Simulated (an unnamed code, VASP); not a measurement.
# Two plane-wave programs on C

```
C
1.0
     0.00000    1.78012    1.78012
     1.78012    0.00000    1.78012
     1.78012    1.78012    0.00000
C
2
Cartesian
  0.0000 0.0000 0.0000
  0.8901 0.8901 0.8901
```

Alike in both runs: task single point; functional PBE0; k mesh 8 × 8 × 8; no spin polarisation.

|  | VASP | unnamed code |
| --- | --- | --- |
| version | VASP 6.6.1 | unnamed code |
| potentials or method | VASP PAW PBE potentials, release 64 (C) | plane waves, PAW |
| plane-wave cutoff (eV) | 520 | 420 |
| occupations | gaussian, width 0.01 eV | fixed |
| valence electrons in the cell | 8 | 8 |

```tsv
	VASP	unnamed code	unnamed code less VASP
gap on the k mesh at the Fermi level (eV)	6.06	6.05	-0.007
pressure (GPa)	-5.0	-5.8	-0.82
```

The unnamed code's warnings: stress exchange threshold loose, stress scf threshold loose.

Run times:

- unnamed code: 30 s of wall time on 1 thread of an Intel Xeon Platinum 8259CL (Skylake/Cascade Lake), started by `dft run input.yaml --threads 1 --pin off --max-ram 2304MiB --backend cpu --events-out ev --progress --plain --runs-dir out`.

Each run was timed once on a shared host, so it is rough. A run may also have computed things that aren't shown. The unnamed code was a development build. These times show the scale of the cost.
